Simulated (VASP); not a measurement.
# VWC2 (R-3m) in VASP: a series of runs

The runs below take VWC2 through single point, with PBEsol+D3(BJ), r2SCAN.

Program: VASP 6.6.1. These are calculated values, not measurements. Logs are shortened: lines on timing, memory, paths and dates and some standing lists are left out, and cuts for length are marked.

### 1 The cell of the first run

Symmetry: R-3m, No. 166, trigonal system. The conventional cell has a = 3.034 Å, b = 3.034 Å, c = 14.802 Å, α = 90.00°, β = 90.00°, γ = 120.00°. W (site symmetry -3m) has 6 C at 2.17 Å within 2.9 Å. V (site symmetry -3m) has 6 C at 2.11 Å within 2.8 Å. C (site symmetry 3m) has 3 V at 2.11 Å and 3 W at 2.17 Å within 2.8 Å.

### 2 Single point, PBEsol+D3(BJ), collinear spin, ferromagnetic start

INCAR

```
PREC = Accurate ; ENCUT = 520
EDIFF = 1E-6 ; ISMEAR = -1
SIGMA = 0.05 ; LREAL = F
LASPH = T ; NELM = 150
ALGO = Normal ; ISIF = 2
LWAVE = F ; LCHARG = F
ISPIN = 2 ; MAGMOM = 0 2 0 0
LORBIT = 11 ; LMAXMIX = 4
GGA = PS ; IVDW = 12
NBANDS = 30
```

KPOINTS

```
regular mesh
0
Gamma
  10 10 10
```

POSCAR

```
VWC2
1.0
    1.5170411163      0.8758640969      4.9338931930
   -1.5170411163      0.8758640969      4.9338931930
    0.0000000000     -1.7517281937      4.9338931930
W V C
1 1 2
Direct
    0.0000000000      0.0000000000      0.0000000000
    0.5000000000      0.5000000000      0.5000000000
    0.2464940000      0.2464940000      0.2464940000
    0.7535060000      0.7535060000      0.7535060000
```

Potentials or basis: VASP PAW PBE potentials, release 64 (W_sv, V_sv, C).

Command:

```console
$ cat potpaw_PBE.64/W_sv/POTCAR potpaw_PBE.64/V_sv/POTCAR potpaw_PBE.64/C/POTCAR > POTCAR
$ mpirun -np 1 vasp_std > vasp.out
```

OUTCAR:

```text
PREC = Accurate
   ENCUT = 520
   EDIFF = 1E-6
   ISMEAR = -1
   LREAL = F
   LASPH = T
   NELM = 150
   ISIF = 2
   ISPIN = 2
   LORBIT = 11
   GGA = PS
   IVDW = 12
 IVDW          = 12

 ion  position               nearest neighbor table
   1  0.000  0.000  0.000-   4 2.17   3 2.17   4 2.17   4 2.17   3 2.17   3 2.17   2 3.03   2 3.03
                             2 3.03   2 3.03   2 3.03   2 3.03
   2  0.500  0.500  0.500-   3 2.11   4 2.11   3 2.11   3 2.11   4 2.11   4 2.11   1 3.03   1 3.03
                             1 3.03   1 3.03   1 3.03   1 3.03
   3  0.246  0.246  0.246-   2 2.11   2 2.11   2 2.11   1 2.17   1 2.17   1 2.17
   4  0.754  0.754  0.754-   2 2.11   2 2.11   2 2.11   1 2.17   1 2.17   1 2.17

  LATTYP: Found a trigonal (rhomboedric) cell.
 ALAT       =     5.2356330758
 COS(alpha) =     0.8320862373

  Lattice vectors:

 A1 = (   1.5170411163,   0.8758640969,   4.9338931930)
 A2 = (  -1.5170411163,   0.8758640969,   4.9338931930)
 A3 = (   0.0000000000,  -1.7517281937,   4.9338931930)

Analysis of symmetry for initial positions (statically):
=====================================================================
 Subroutine PRICEL returns:
 Original cell was already a primitive cell.

 Routine SETGRP: Setting up the symmetry group for a
 trigonal (rhombohedral) supercell.

 Subroutine GETGRP returns: Found 12 space group operations
 (whereof 12 operations were pure point group operations)
 out of a pool of 12 trial point group operations.

The static configuration has the point symmetry D_3d.

Analysis of symmetry for dynamics (positions and initial velocities):
=====================================================================
 Subroutine PRICEL returns:
 Original cell was already a primitive cell.

 Routine SETGRP: Setting up the symmetry group for a
 trigonal (rhombohedral) supercell.

 Subroutine GETGRP returns: Found 12 space group operations
 (whereof 12 operations were pure point group operations)
 out of a pool of 12 trial point group operations.

The dynamic configuration has the point symmetry D_3d.

Analysis of structural, dynamic, and magnetic symmetry:
=====================================================================
 Subroutine PRICEL returns:
 Original cell was already a primitive cell.

 Routine SETGRP: Setting up the symmetry group for a
 trigonal (rhombohedral) supercell.

 Subroutine GETGRP returns: Found 12 space group operations
 (whereof 12 operations were pure point group operations)
 out of a pool of 12 trial point group operations.

The overall configuration has the point symmetry D_3d.

 Subroutine INISYM returns: Found 12 space group operations
 (whereof 12 operations are pure point group operations),
 and found     1 'primitive' translations

----------------------------------------------------------------------------------------

                                     Primitive cell

  volume of cell :      39.3346

  direct lattice vectors                    reciprocal lattice vectors
     1.517041116  0.875864097  4.933893193     0.329588957  0.190288273  0.067559901
    -1.517041116  0.875864097  4.933893193    -0.329588957  0.190288273  0.067559901
     0.000000000 -1.751728194  4.933893193     0.000000000 -0.380576547  0.067559901

  length of vectors
     5.235633076  5.235633076  5.235633076     0.386526646  0.386526646  0.386526646

  position of ions in fractional coordinates (direct lattice)
     0.000000000  0.000000000  0.000000000
     0.500000000  0.500000000  0.500000000
     0.246494000  0.246494000  0.246494000
     0.753506000  0.753506000  0.753506000

  ion indices of the primitive-cell ions
   primitive index   ion index
                 1           1
                 2           2
                 3           3
                 4           4

----------------------------------------------------------------------------------------

 KPOINTS: regular mesh

Automatic generation of k-mesh.
 Grid dimensions read from file:
 generate k-points for:   10   10   10

 Generating k-lattice:

  Cartesian coordinates                     Fractional coordinates (reciprocal lattice)
     0.032958896  0.019028827  0.006755990     0.100000000 -0.000000000 -0.000000000
    -0.032958896  0.019028827  0.006755990    -0.000000000  0.100000000 -0.000000000
     0.000000000 -0.038057655  0.006755990    -0.000000000 -0.000000000  0.100000000

  Length of vectors
     0.038652665  0.038652665  0.038652665

  Shift w.r.t. Gamma in fractional coordinates (k-lattice)
     0.000000000  0.000000000  0.000000000

 Subroutine IBZKPT returns following result:
 ===========================================

 Found    116 irreducible k-points:

 Following reciprocal coordinates:
            Coordinates               Weight
  0.000000  0.000000  0.000000      1.000000
  0.100000  0.000000  0.000000      6.000000
  0.200000  0.000000  0.000000      6.000000
  0.300000 -0.000000  0.000000      6.000000
  0.400000 -0.000000  0.000000      6.000000
  0.500000  0.000000  0.000000      3.000000
[... 16 lines left out ...]
  0.300000  0.300000  0.000000      6.000000
  0.400000  0.300000 -0.000000     12.000000
 [... further k-points ...]
   k-points           NKPTS =    116   k-points in BZ     NKDIM =    116   number of bands    NBANDS=     30
   number of dos      NEDOS =    301   number of ions     NIONS =      4
   total plane-waves  NPLWV =  64000
   dimension x,y,z NGX =    40 NGY =   40 NGZ =   40
   dimension x,y,z NGXF=    80 NGYF=   80 NGZF=   80
   ions per type =               1   1   2
   NGX,Y,Z   is equivalent  to a cutoff of  12.70, 12.70, 12.70 a.u.
   NGXF,Y,Z  is equivalent  to a cutoff of  25.40, 25.40, 25.40 a.u.
 SYSTEM =  unknown system
   PREC   = accura    normal or accurate (medium, high low for compatibility)
   ISTART =      0    job   : 0-new  1-cont  2-samecut
   ICHARG =      2    charge: 1-file 2-atom 10-const
   ISPIN  =      2    spin polarized calculation?
   LNONCOLLINEAR =      F non collinear calculations
   LSORBIT =      F    spin-orbit coupling
   LASPH  =      T    aspherical Exc in radial PAW
   ENCUT  =  520.0 eV  38.22 Ry    6.18 a.u.   9.73  9.73  9.73*2*pi/ulx,y,z
   NELM   =    150;   NELMIN=  2; NELMDL= -5     # of ELM steps
   EDIFF  = 0.1E-05   stopping-criterion for ELM
   LREAL  =      F    real-space projection
   EDIFFG = 0.1E-04   stopping-criterion for IOM
   NSW    =      0    number of steps for IOM
   IBRION =     -1    ionic relax: 0-MD 1-quasi-New 2-CG
   NFREE  =      0    steps in history (QN), initial steepest desc. (CG)
   ISIF   =      2    stress and relaxation
   ISYM   =      2    0-nonsym 1-usesym 2-fastsym
   POTIM  = 0.5000    time-step for ionic-motion
   TEBEG  =    0.0;   TEEND  =   0.0 temperature during run
   PSTRESS=    0.0 pullay stress
   NELECT =      35.0000    total number of electrons
   NUPDOWN=      -1.0000    fix difference up-down
   EMIN   =  10.00;   EMAX   =-10.00  energy-range for DOS
   EFERMI =   0.00;   METHOD = LEGACY
   ISMEAR =    -1;   SIGMA  =   0.05  broadening in eV -4-tet -1-fermi 0-gaus
   EFERMI_NEDOS =   21; number of points for ismear=-14 and -15
   IALGO  =     38    algorithm
   IMIX   =      4    mixing-type and parameters
     AMIX     =   0.40;   BMIX     =  1.00
     AMIX_MAG =   1.60;   BMIX_MAG =  1.00
  volume/ion in A,a.u.               =       9.83        66.36
  Fermi-wavevector in a.u.,A,eV,Ry     =   1.574608  2.975578 33.734159  2.479391
  Thomas-Fermi vector in A             =   2.675717
   LORBIT       =     11    0 simple, 1 ext, 2 COOP (PROOUT), +10 PAW based schemes
   GGA     = PS    functional components
   LHFCALC =     F    Hartree Fock is set to
   AEXX    =    0.0000 exact exchange contribution
   IVDW    =    12    specifies the selected vdW correction
   LEPSILON=     F    determine dielectric tensor
   LRPA    =     F    only Hartree local field effects (RPA)
 spin polarized calculation
  energy-cutoff  :      520.00
  volume of cell :       39.33
 maximum number of plane-waves:      1075
   NGX = 19   NGY = 19   NGZ = 19

 number of electron      35.0000004 magnetization       0.0171494

 number of electron      35.0000005 magnetization      -0.0001054

 Free energy of the ion-electron system (eV)
  ---------------------------------------------------
  ext. energy  EPLUGINS =         0.00000000
  ---------------------------------------------------
  free energy    TOTEN  =       -43.44608667 eV

  energy without entropy =      -43.42555552  energy(sigma->0) =      -43.43582109

 E-fermi :  11.5343     XC(G=0): -13.6943

 val. band max:       11.5336023150   @ k =   0.0000   0.0000   0.0000
 cond. band min:      11.5565169399   @ k =  -0.3000   0.2000   0.1000
 fundamental gap:      0.0229146248
 Fermi energy:        11.5343391319

 spin component 1

 k-point     1 :       0.0000    0.0000    0.0000
  band No.  band energies     occupation
      1     -63.5723      1.00000
      2     -53.3281      1.00000
      3     -27.9618      1.00000
      4     -27.5984      1.00000
      5     -27.5984      1.00000
      6     -27.2589      1.00000
[... 757 lines left out ...]
     28      22.0678      0.00000
     29      24.3336      0.00000

 [... further k-points ...]

 spin component 2

 k-point     1 :       0.0000    0.0000    0.0000
  band No.  band energies     occupation
      1     -63.5723      1.00000
      2     -53.3283      1.00000
      3     -27.9618      1.00000
      4     -27.5983      1.00000
      5     -27.5983      1.00000
      6     -27.2591      1.00000
[... 757 lines left out ...]
     28      22.0678      0.00000
     29      24.3336      0.00000

 [... further k-points ...]

 [bands above 29 left out]

------------------------ aborting loop because EDIFF is reached ----------------------------------------

 Edisp (eV)   -1.68540

 E8    (eV) :    -1.1308

  FORCE on cell =-STRESS in cart. coord.  units (eV):
  Direction    XX          YY          ZZ          XY          YZ          ZX
  --------------------------------------------------------------------------------------
  -------------------------------------------------------------------------------------
  Total      -4.10157    -4.10157    -4.19927     0.00000    -0.00000     0.00000
  in kB    -167.06526  -167.06526  -171.04478     0.00000    -0.00000     0.00000
  external pressure =     -168.39 kB  Pullay stress =        0.00 kB

 VOLUME and BASIS-vectors are now :
 -----------------------------------------------------------------------------
  energy-cutoff  :      520.00
  volume of cell :       39.33
      direct lattice vectors                 reciprocal lattice vectors
     1.517041116  0.875864097  4.933893193     0.329588957  0.190288273  0.067559901
    -1.517041116  0.875864097  4.933893193    -0.329588957  0.190288273  0.067559901
     0.000000000 -1.751728194  4.933893193     0.000000000 -0.380576547  0.067559901

 POSITION                                       TOTAL-FORCE (eV/Angst)
 -----------------------------------------------------------------------------------
      0.00000      0.00000      0.00000         0.000000     -0.000000      0.000000
      0.00000      0.00000      7.40084         0.000000     -0.000000      0.000000
      0.00000      0.00000      3.64853         0.000000      0.000000      0.090158
      0.00000      0.00000     11.15315         0.000000     -0.000000     -0.090158
 -----------------------------------------------------------------------------------
    total drift:                               -0.000000     -0.000000      0.000000

  FREE ENERGIE OF THE ION-ELECTRON SYSTEM (eV)
  ---------------------------------------------------
  free  energy   TOTEN  =       -45.1314844372 eV

  energy  without entropy=      -45.1109532875  energy(sigma->0) =      -45.12121886

 total charge

# of ion       s       p       d       tot
------------------------------------------
    1        2.325   6.396   3.408  12.129
    2        2.245   6.292   3.147  11.684
    3        0.869   1.541   0.000   2.410
    4        0.869   1.541   0.000   2.410
--------------------------------------------------
tot          6.308  15.770   6.555  28.633

 magnetization (x)

# of ion       s       p       d       tot
------------------------------------------
    1        0.000   0.000   0.000   0.000
    2       -0.000  -0.000  -0.000  -0.000
    3        0.000   0.000   0.000   0.000
    4        0.000   0.000   0.000   0.000
--------------------------------------------------
tot          0.000   0.000  -0.000  -0.000
```

It took 13 min on 1 thread of Intel Xeon 8481C, shared host; peak memory 0.46 GiB.

What came out:

```yaml
Free_energy: -45.1315 eV
Pressure: -16.8 GPa
Largest_force: 0.090 eV/Å
Net_moment: 0.00 μB per cell
Valence_electrons_inside_the_program's_atomic_spheres: W 12.13; V 11.68; C 2.41
Dispersion_energy_per_atom: -0.421 eV
```

Forces in eV/Å, atoms in the order of the input:
```
W    0.000  0.000  0.000
V    0.000  0.000  0.000
C    0.000  0.000  0.090
C    0.000  0.000 -0.090
```

Caveat: three body term missing; the cell stands under tension; the moments typed at the start vanished in this run; the PAW data sets were made with another functional, which shifts forces and pressure a little; spin-orbit coupling is left out, which moves the levels of the heavy elements.

### 3 Single point, r2SCAN, collinear spin, ferromagnetic start

This run uses another cell than the first one, of 10.03 Å³/atom.

POSCAR

```
VWC2
1.0
    1.5270880390      0.8816646904      4.9665689346
   -1.5270880390      0.8816646904      4.9665689346
    0.0000000000     -1.7633293808      4.9665689346
W V C
1 1 2
Direct
    0.0000000000      0.0000000000      0.0000000000
    0.5000000000      0.5000000000      0.5000000000
    0.2464940000      0.2464940000      0.2464940000
    0.7535060000      0.7535060000      0.7535060000
```

INCAR.step1

```
SYSTEM = VWC2
PREC = Accurate
ENCUT = 520
ISMEAR = -1
SIGMA = 0.05
LREAL = .False.
LASPH = .True.
NELM = 150
ISPIN = 2
MAGMOM = 0 2 0 0
LMAXMIX = 4
NBANDS = 30
GGA = PE
ALGO = Normal
EDIFF = 1E-4
LWAVE = .True.
LCHARG = .False.
```

INCAR.step2

```
SYSTEM = VWC2
PREC = Accurate
ENCUT = 520
EDIFF = 1E-6
ISMEAR = -1
SIGMA = 0.05
LREAL = .False.
LASPH = .True.
NELM = 150
ALGO = Normal
ISIF = 2
LWAVE = .False.
LCHARG = .False.
ISPIN = 2
MAGMOM = 0 2 0 0
LORBIT = 11
LMAXMIX = 4
METAGGA = R2SCAN
LMIXTAU = .True.
NBANDS = 30
ISTART = 1
```

KPOINTS

```
Automatic mesh
0
Gamma
  10 10 10
  0 0 0
```

Potentials or basis: VASP PAW PBE potentials, release 64 (W_sv, V_sv, C).

Command:

```console
$ cat potpaw_PBE.64/W_sv/POTCAR potpaw_PBE.64/V_sv/POTCAR potpaw_PBE.64/C/POTCAR > POTCAR
$ cp INCAR.step1 INCAR
$ mpirun -np 1 vasp_std > vasp.out
$ cp INCAR.step2 INCAR
$ mpirun -np 1 vasp_std > vasp.out
```

OUTCAR:

```text
SYSTEM = VWC2
   PREC = Accurate
   ENCUT = 520
   EDIFF = 1E-6
   ISMEAR = -1
   LREAL = .False.
   LASPH = .True.
   NELM = 150
   ISIF = 2
   ISPIN = 2
   LORBIT = 11
   METAGGA = R2SCAN
   ISTART = 1

 ion  position               nearest neighbor table
   1  0.000  0.000  0.000-   4 2.19   4 2.19   3 2.19   3 2.19   4 2.19   3 2.19   2 3.05   2 3.05
                             2 3.05   2 3.05   2 3.05   2 3.05
   2  0.500  0.500  0.500-   3 2.13   3 2.13   4 2.13   4 2.13   3 2.13   4 2.13   1 3.05   1 3.05
                             1 3.05   1 3.05   1 3.05   1 3.05
   3  0.246  0.246  0.246-   2 2.13   2 2.13   2 2.13   1 2.19   1 2.19   1 2.19
   4  0.754  0.754  0.754-   2 2.13   2 2.13   2 2.13   1 2.19   1 2.19   1 2.19

  LATTYP: Found a trigonal (rhomboedric) cell.
[... 1770 lines left out ...]
     0.000000000 -1.763329381  4.966568935     0.000000000 -0.378072681  0.067115415

 POSITION                                       TOTAL-FORCE (eV/Angst)
 -----------------------------------------------------------------------------------
      0.00000      0.00000      0.00000        -0.000000      0.000000     -0.000000
      0.00000      0.00000      7.44985         0.000000     -0.000000     -0.000000
      0.00000      0.00000      3.67269        -0.000000      0.000000      0.239592
      0.00000      0.00000     11.22702        -0.000000     -0.000000     -0.239592
 -----------------------------------------------------------------------------------
    total drift:                               -0.000000     -0.000000      0.000000

  FREE ENERGIE OF THE ION-ELECTRON SYSTEM (eV)
  ---------------------------------------------------
  free  energy   TOTEN  =       -85.9143715483 eV

  energy  without entropy=      -85.8935811040  energy(sigma->0) =      -85.90397633

 total charge

# of ion       s       p       d       tot
------------------------------------------
    1        2.312   6.382   3.350  12.044
    2        2.232   6.277   3.079  11.588
    3        0.887   1.541   0.000   2.429
    4        0.887   1.541   0.000   2.429
--------------------------------------------------
tot          6.318  15.742   6.429  28.489

 magnetization (x)

# of ion       s       p       d       tot
------------------------------------------
    1        0.000   0.000  -0.000  -0.000
    2       -0.000  -0.000  -0.010  -0.010
    3        0.000   0.000   0.000   0.000
    4        0.000   0.000   0.000   0.000
--------------------------------------------------
tot          0.000   0.001  -0.010  -0.010
```

OUTCAR.step1:

```text
SYSTEM = VWC2
   PREC = Accurate
   ENCUT = 520
   ISMEAR = -1
   LREAL = .False.
   LASPH = .True.
   NELM = 150
[... 1790 lines left out ...]
      0.00000      0.00000      7.44985        -0.000000      0.000000      0.000000
      0.00000      0.00000      3.67269         0.000000     -0.000000      0.176301
      0.00000      0.00000     11.22702         0.000000      0.000000     -0.176301
 -----------------------------------------------------------------------------------
    total drift:                               -0.000000     -0.000000      0.000000

  FREE ENERGIE OF THE ION-ELECTRON SYSTEM (eV)
  ---------------------------------------------------
  free  energy   TOTEN  =       -40.7869031280 eV

  energy  without entropy=      -40.7655805717  energy(sigma->0) =      -40.77624185
```

Run time: 45 min. Hardware: 1 thread of AMD EPYC (Zen 4), shared host; peak memory 0.44 GiB.

What came out:

```
Free energy                                           : -85.9144 eV
Pressure                                              : -10.4 GPa
Largest force                                         : 0.240 eV/Å
Net moment                                            : -0.01 μB per cell
Valence electrons inside the program's atomic spheres : W 12.04; V 11.59; C 2.43
```

Forces in eV/Å, atoms in the order of the input:
```
W    0.000  0.000  0.000
V    0.000  0.000  0.000
C    0.000  0.000  0.240
C    0.000  0.000 -0.240
```

Levels at points of the mesh, in eV from the Fermi level:
Spin up:
```
           k point  band 16  band 17  band 18  band 19  band 20  band 21
(0.00, 0.00, 0.00)    -1.75    -0.52    -0.52    -0.16    -0.16    -0.10
(0.50, 0.00, 0.00)    -3.90    -0.90    -0.52     0.90     1.52     2.13
(0.50, 0.50, 0.00)    -2.00    -1.94     0.64     0.90     0.98     1.65
(0.50, 0.50, 0.50)    -3.82    -0.59    -0.59    -0.33    -0.33     0.67
```
Spin down:
```tsv
k point	band 15	band 16	band 17	band 18	band 19	band 20	band 21	band 22
(0.00, 0.00, 0.00)	-1.83	-1.76	-0.52	-0.52	-0.16	-0.16	-0.10	1.07
(0.50, 0.00, 0.00)	-4.72	-3.90	-0.90	-0.54	0.89	1.51	2.13	3.08
(0.50, 0.50, 0.00)	-4.40	-2.00	-1.94	0.63	0.88	0.97	1.64	2.31
(0.50, 0.50, 0.50)	-3.82	-3.82	-0.59	-0.59	-0.34	-0.34	0.66	1.18
```

Caveat: the cell stands under tension; the moments typed at the start vanished in this run; the PAW data sets were made with another functional, which shifts forces and pressure a little; spin-orbit coupling is left out, which moves the levels of the heavy elements.
